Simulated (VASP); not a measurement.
**Re: single point with PBEsol**

Crystal: Re.

```
Re
1.0
     1.42544    0.82298    6.69861
    -1.42544    0.82298    6.69861
     0.00000   -1.64596    6.69861
Re
3
Cartesian
  0.0000 0.0000 0.0000
  0.0000 0.0000 4.4648
  0.0000 0.0000 15.6311
```

This cell differs from its parent crystal: equal xx and yy strain of +3 %.

| Property | Result |
| --- | --- |
| Program | VASP 6.6.1 |
| Task | single point |
| Functional | PBEsol |
| Potentials or basis | VASP PAW PBE potentials, release 64 (Re) |
| Cutoff | 520 eV |
| k mesh | 15 × 15 × 15 |
| Occupations | fermi-dirac, width 0.05 eV |
| Spin | no spin polarisation |
| Dipole correction | no |
| Further INCAR settings | ALGO = Normal; EDIFF = 1e-07; NBANDS = 18 |

```json
{"Pressure": "-25.4 GPa", "Largest force": "0.051 eV/Å", "Band gap on the k mesh": "zero (an odd number of electrons rules out a gap without spin polarisation)"}
```

Forces on the atoms (eV/Å):
```
Re   0.000  0.000  0.000
Re   0.000  0.000  0.051
Re   0.000  0.000 -0.051
```

Stress tensor (GPa, compression positive):
```
-28.51   0.00   0.00
  0.00 -28.51   0.00
  0.00   0.00 -19.17
```

Levels at points of the mesh, in eV from the Fermi level:
```tsv
k point	band 6	band 7	band 8	band 9	band 10	band 11	band 12	band 13	band 14	band 15
(0.00, 0.00, 0.00)	-1.57	-1.52	-1.44	-1.44	-1.13	-1.11	-1.11	0.40	0.40	2.35
```

Wall time 25 min on 1 thread of Intel(R) Xeon(R) 6975P-C (Granite Rapids), with other jobs on the host, peak memory 0.56 GiB.

Caveat: the cell differs from its parent crystal (equal xx and yy strain of +3 %); the stress differs along the axes, from -29 to -19 GPa; the PAW data sets were made with another functional, which shifts forces and pressure a little; spin-orbit coupling is left out, which moves the levels of the heavy elements.
